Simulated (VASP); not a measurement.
# Y2Sn5 (P1) in VASP: single point with PBE

Aim: the single point of Y2Sn5 with PBE.

Everything below comes from runs of VASP 6.6.1. Logs are shortened: lines on timing, memory, paths and dates and some standing lists are left out, and cuts for length are marked.

### 1 The cell of the first run

The typed cell holds 7 atoms: a = 4.665 Å, b = 4.665 Å, c = 9.331 Å, α = 90.00°, β = 90.00°, γ = 90.00°.

### 2 Single point, PBE

Input file INCAR:

```
SYSTEM = Y2Sn5
PREC = Accurate
ENCUT = 400
EDIFF = 1E-6
ISMEAR = 1
SIGMA = 0.15
LREAL = .FALSE.
LASPH = .TRUE.
NELM = 120
ALGO = Normal
ISIF = 2
LWAVE = .FALSE.
LCHARG = .FALSE.
GGA = PE
NBANDS = 55
GGA_COMPAT = .FALSE.
```

Input file KPOINTS:

```
regular mesh
0
G
  3 3 2
  0 0 0
```

Input file POSCAR:

```
Y2Sn5
1.0
    4.6652950000      0.0000000000      0.0000000000
    0.0000000000      4.6652950000      0.0000000000
    0.0000000000      0.0000000000      9.3305900000
Sn Y
5 2
Direct
    0.0001275375      0.5000987076      0.2612654720
    0.5003998675      0.0008618962      0.2612158502
    0.5006682321      0.4999595953     -0.0002323540
    0.0001178918      0.4998468478      0.7373924907
    0.5004733891     -0.0005551632      0.7374199274
    0.0007425040     -0.0002004161     -0.0005910666
    0.0003060900      0.0000246501      0.4993036882
```

Potentials or basis: VASP PAW PBE potentials, release 64 (Sn_d, Y_sv).

The run is started by

```
> cat potpaw_PBE.64/Sn_d/POTCAR potpaw_PBE.64/Y_sv/POTCAR > POTCAR
> mpirun -np 1 vasp_std > vasp.out
```

OUTCAR:

```text
SYSTEM = Y2Sn5
   PREC = Accurate
   ENCUT = 400
   EDIFF = 1E-6
   ISMEAR = 1
   LREAL = .FALSE.
   LASPH = .TRUE.
   NELM = 120
   ISIF = 2
   GGA = PE

 ion  position               nearest neighbor table
   1  0.000  0.500  0.261-   7 3.22   7 3.22   2 3.30   2 3.30   2 3.30   2 3.30   3 3.37   6 3.38
                             3 3.38   6 3.38
   2  0.500  0.001  0.261-   7 3.22   7 3.22   1 3.30   1 3.30   1 3.30   1 3.30   3 3.37   6 3.38
                             3 3.38   6 3.38
   3  0.501  0.500  1.000-   6 3.30   6 3.30   6 3.30   6 3.30   2 3.37   1 3.37   1 3.38   2 3.38
                             5 3.38   4 3.38   5 3.38   4 3.38
   4  0.000  0.500  0.737-   7 3.22   7 3.22   5 3.30   5 3.30   5 3.30   5 3.30   6 3.38   6 3.38
                             3 3.38   3 3.38
   5  0.500  0.999  0.737-   7 3.22   7 3.22   4 3.30   4 3.30   4 3.30   4 3.30   6 3.38   3 3.38
                             6 3.38   3 3.38
   6  0.001  1.000  0.999-   3 3.30   3 3.30   3 3.30   3 3.30   2 3.38   1 3.38   5 3.38   2 3.38
                             4 3.38   1 3.38   4 3.38   5 3.38
   7  0.000  0.000  0.499-   4 3.22   1 3.22   5 3.22   2 3.22   1 3.22   2 3.22   4 3.22   5 3.22

  LATTYP: Found a simple tetragonal cell.
 ALAT       =     4.6652950000
 C/A-ratio  =     2.0000000000

  Lattice vectors:

 A1 = (   4.6652950000,   0.0000000000,   0.0000000000)
 A2 = (   0.0000000000,   4.6652950000,   0.0000000000)
 A3 = (   0.0000000000,   0.0000000000,   9.3305900000)

Analysis of symmetry for initial positions (statically):
=====================================================================
 Subroutine PRICEL returns:
 Original cell was already a primitive cell.

 Routine SETGRP: Setting up the symmetry group for a
 simple tetragonal supercell.

 Subroutine GETGRP returns: Found  1 space group operations
 (whereof  1 operations were pure point group operations)
 out of a pool of 16 trial point group operations.

The static configuration has the point symmetry C_1 .

Analysis of symmetry for dynamics (positions and initial velocities):
=====================================================================
 Subroutine PRICEL returns:
 Original cell was already a primitive cell.

 Routine SETGRP: Setting up the symmetry group for a
 simple tetragonal supercell.

 Subroutine GETGRP returns: Found  1 space group operations
 (whereof  1 operations were pure point group operations)
 out of a pool of 16 trial point group operations.

The dynamic configuration has the point symmetry C_1 .

 Subroutine INISYM returns: Found  1 space group operations
 (whereof  1 operations are pure point group operations),
 and found     1 'primitive' translations

----------------------------------------------------------------------------------------

                                     Primitive cell

  volume of cell :     203.0801

  direct lattice vectors                    reciprocal lattice vectors
     4.665295000  0.000000000  0.000000000     0.214348717  0.000000000  0.000000000
     0.000000000  4.665295000  0.000000000     0.000000000  0.214348717  0.000000000
     0.000000000  0.000000000  9.330590000     0.000000000  0.000000000  0.107174359

  length of vectors
     4.665295000  4.665295000  9.330590000     0.214348717  0.214348717  0.107174359

  position of ions in fractional coordinates (direct lattice)
     0.000127537  0.500098708  0.261265472
     0.500399868  0.000861896  0.261215850
     0.500668232  0.499959595  0.999767646
     0.000117892  0.499846848  0.737392491
     0.500473389  0.999444837  0.737419927
     0.000742504  0.999799584  0.999408933
     0.000306090  0.000024650  0.499303688

  ion indices of the primitive-cell ions
   primitive index   ion index
                 1           1
                 2           2
                 3           3
                 4           4
                 5           5
                 6           6
                 7           7

----------------------------------------------------------------------------------------

 KPOINTS: regular mesh

Automatic generation of k-mesh.
 Grid dimensions read from file:
 generate k-points for:    3    3    2

 Generating k-lattice:

  Cartesian coordinates                     Fractional coordinates (reciprocal lattice)
     0.071449572  0.000000000  0.000000000     0.333333333  0.000000000  0.000000000
     0.000000000  0.071449572  0.000000000     0.000000000  0.333333333  0.000000000
     0.000000000  0.000000000  0.053587179     0.000000000  0.000000000  0.500000000

  Length of vectors
     0.071449572  0.071449572  0.053587179

  Shift w.r.t. Gamma in fractional coordinates (k-lattice)
     0.000000000  0.000000000  0.000000000

 Subroutine IBZKPT returns following result:
 ===========================================

 Found     10 irreducible k-points:

 Following reciprocal coordinates:
            Coordinates               Weight
  0.000000  0.000000  0.000000      1.000000
  0.333333  0.000000  0.000000      2.000000
  0.000000  0.333333  0.000000      2.000000
  0.333333  0.333333  0.000000      2.000000
 -0.333333  0.333333  0.000000      2.000000
  0.000000  0.000000  0.500000      1.000000
  0.333333  0.000000  0.500000      2.000000
  0.000000  0.333333  0.500000      2.000000
  0.333333  0.333333  0.500000      2.000000
 -0.333333  0.333333  0.500000      2.000000
   k-points           NKPTS =     10   k-points in BZ     NKDIM =     10   number of bands    NBANDS=     55
   number of dos      NEDOS =    301   number of ions     NIONS =      7
   total plane-waves  NPLWV =  57600
   dimension x,y,z NGX =    30 NGY =   30 NGZ =   64
   dimension x,y,z NGXF=    60 NGYF=   60 NGZF=  128
   ions per type =               5   2
   NGX,Y,Z   is equivalent  to a cutoff of  10.69, 10.69, 11.40 a.u.
   NGXF,Y,Z  is equivalent  to a cutoff of  21.38, 21.38, 22.81 a.u.
 SYSTEM =  Y2Sn5
   PREC   = accura    normal or accurate (medium, high low for compatibility)
   ISTART =      0    job   : 0-new  1-cont  2-samecut
   ICHARG =      2    charge: 1-file 2-atom 10-const
   ISPIN  =      1    spin polarized calculation?
   LNONCOLLINEAR =      F non collinear calculations
   LSORBIT =      F    spin-orbit coupling
   LASPH  =      T    aspherical Exc in radial PAW
   ENCUT  =  400.0 eV  29.40 Ry    5.42 a.u.   7.61  7.61 15.22*2*pi/ulx,y,z
   NELM   =    120;   NELMIN=  2; NELMDL= -5     # of ELM steps
   EDIFF  = 0.1E-05   stopping-criterion for ELM
   LREAL  =      F    real-space projection
   EDIFFG = 0.1E-04   stopping-criterion for IOM
   NSW    =      0    number of steps for IOM
   IBRION =     -1    ionic relax: 0-MD 1-quasi-New 2-CG
   NFREE  =      0    steps in history (QN), initial steepest desc. (CG)
   ISIF   =      2    stress and relaxation
   ISYM   =      2    0-nonsym 1-usesym 2-fastsym
   POTIM  = 0.5000    time-step for ionic-motion
   TEBEG  =    0.0;   TEEND  =   0.0 temperature during run
   PSTRESS=    0.0 pullay stress
   NELECT =      92.0000    total number of electrons
   NUPDOWN=      -1.0000    fix difference up-down
   EMIN   =  10.00;   EMAX   =-10.00  energy-range for DOS
   EFERMI =   0.00;   METHOD = LEGACY
   ISMEAR =     1;   SIGMA  =   0.15  broadening in eV -4-tet -1-fermi 0-gaus
   EFERMI_NEDOS =   21; number of points for ismear=-14 and -15
   IALGO  =     38    algorithm
   IMIX   =      4    mixing-type and parameters
     AMIX     =   0.40;   BMIX     =  1.00
     AMIX_MAG =   1.60;   BMIX_MAG =  1.00
  volume/ion in A,a.u.               =      29.01       195.78
  Fermi-wavevector in a.u.,A,eV,Ry     =   1.257327  2.376004 21.509067  1.580872
  Thomas-Fermi vector in A             =   2.390992
   LORBIT       =      0    0 simple, 1 ext, 2 COOP (PROOUT), +10 PAW based schemes
   GGA     = PE    functional components
   LHFCALC =     F    Hartree Fock is set to
   AEXX    =    0.0000 exact exchange contribution
   IVDW    =     0    specifies the selected vdW correction
   LEPSILON=     F    determine dielectric tensor
   LRPA    =     F    only Hartree local field effects (RPA)
 non-spin polarized calculation
 Methfessel and Paxton  Order N= 1 SIGMA  =   0.15
  energy-cutoff  :      400.00
  volume of cell :      203.08
 maximum number of plane-waves:      3704
 NGX is ok and might be reduce to    30
   NGX = 15   NGY = 15   NGZ = 31

 number of electron      92.0000013 magnetization

 Free energy of the ion-electron system (eV)
  ---------------------------------------------------
  ext. energy  EPLUGINS =         0.00000000
  ---------------------------------------------------
  free energy    TOTEN  =       -35.33340824 eV

  energy without entropy =      -35.32316110  energy(sigma->0) =      -35.32999252

 E-fermi :   6.2721     XC(G=0):  -9.9149

 val. band max:        6.2663651435   @ k =   0.0000   0.3333   0.0000
 cond. band min:       6.5280414461   @ k =   0.0000   0.0000   0.5000
 fundamental gap:      0.2616763026
 Fermi energy:         6.2720744744

 k-point     1 :       0.0000    0.0000    0.0000
  band No.  band energies     occupation
      1     -36.9318      2.00000
      2     -36.8617      2.00000
      3     -16.9348      2.00000
      4     -16.9348      2.00000
      5     -16.9327      2.00000
      6     -16.8658      2.00000
[... 47 lines left out ...]
     54       8.5480     -0.00000
     55       8.6136     -0.00000

 k-point     2 :       0.3333    0.0000    0.0000
  band No.  band energies     occupation
      1     -36.9314      2.00000
      2     -36.8612      2.00000
      3     -16.9456      2.00000
      4     -16.9338      2.00000
      5     -16.9291      2.00000
      6     -16.8774      2.00000
[... 47 lines left out ...]
     54       8.3849     -0.00000
     55       8.8842     -0.00000
[... 404 lines left out ...]
     54       8.8288     -0.00000
     55       8.8968     -0.00000

 k-point    10 :      -0.3333    0.3333    0.5000
  band No.  band energies     occupation
      1     -36.9310      2.00000
      2     -36.8608      2.00000
      3     -16.9452      2.00000
      4     -16.9444      2.00000
      5     -16.9286      2.00000
      6     -16.8778      2.00000
[... 47 lines left out ...]
     54       8.8288     -0.00000
     55       8.8968     -0.00000

------------------------ aborting loop because EDIFF is reached ----------------------------------------

  FORCE on cell =-STRESS in cart. coord.  units (eV):
  Direction    XX          YY          ZZ          XY          YZ          ZX
  --------------------------------------------------------------------------------------
  -------------------------------------------------------------------------------------
  Total       -1.4927653     -1.4917826     -2.8229416      0.0000052     -0.0018254     -0.0010751
  in kB      -11.7770027    -11.7692499    -22.2712788      0.0000413     -0.0144011     -0.0084815
  external PRESSURE =     -15.2725105 kB  Pullay stress =       0.0000000 kB

 VOLUME and BASIS-vectors are now :
 -----------------------------------------------------------------------------
  energy-cutoff  :      400.00
  volume of cell :      203.08
      direct lattice vectors                 reciprocal lattice vectors
     4.665295000  0.000000000  0.000000000     0.214348717  0.000000000  0.000000000
     0.000000000  4.665295000  0.000000000     0.000000000  0.214348717  0.000000000
     0.000000000  0.000000000  9.330590000     0.000000000  0.000000000  0.107174359

 POSITION                                       TOTAL-FORCE (eV/Angst)
 -----------------------------------------------------------------------------------
      0.00060      2.33311      2.43776         0.000744     -0.000010     -0.005790
      2.33451      0.00402      2.43730         0.000688     -0.003361     -0.003885
      2.33576      2.33246      9.32842        -0.000303     -0.001369     -0.006011
      0.00055      2.33193      6.88031         0.001039     -0.000261      0.007685
      2.33486      4.66270      6.88056        -0.000573      0.002427      0.006638
      0.00346      4.66436      9.32507        -0.001418      0.002159     -0.003561
      0.00143      0.00011      4.65880        -0.000177      0.000416      0.004924
 -----------------------------------------------------------------------------------
    total drift:                                0.000117     -0.000050      0.001421

  FREE ENERGIE OF THE ION-ELECTRON SYSTEM (eV)
  ---------------------------------------------------
  free  energy   TOTEN  =       -35.3334082353 eV

  energy  without entropy=      -35.3231611023  energy(sigma->0) =      -35.32999252
```

It took 58 s on 1 thread of Intel Xeon 8481C, shared host; peak memory 0.26 GiB.

Results:

```yaml
Free_energy: -35.3334 eV
Pressure: -1.5 GPa
Largest_force: 0.008 eV/Å
Band_gap_on_the_k_mesh: zero (bands 46 and 47 overlap by 0.98 eV)
```

Forces on the atoms (eV/Å):
```
Sn   0.001  0.000 -0.006
Sn   0.001 -0.003 -0.004
Sn   0.000 -0.001 -0.006
Sn   0.001  0.000  0.008
Sn  -0.001  0.002  0.007
Y   -0.001  0.002 -0.004
Y    0.000  0.000  0.005
```

Stress tensor (GPa, compression positive):
```
-1.18  0.00  0.00
 0.00 -1.18  0.00
 0.00  0.00 -2.23
```

Caveat: the k points lie up to 0.45 Å⁻¹ apart, too coarse for converged energies and pressures of a metal; spin-orbit coupling is left out, which moves the levels of the heavy elements.

The gap in the log of VASP goes by the Fermi energy; the results here count the filled bands.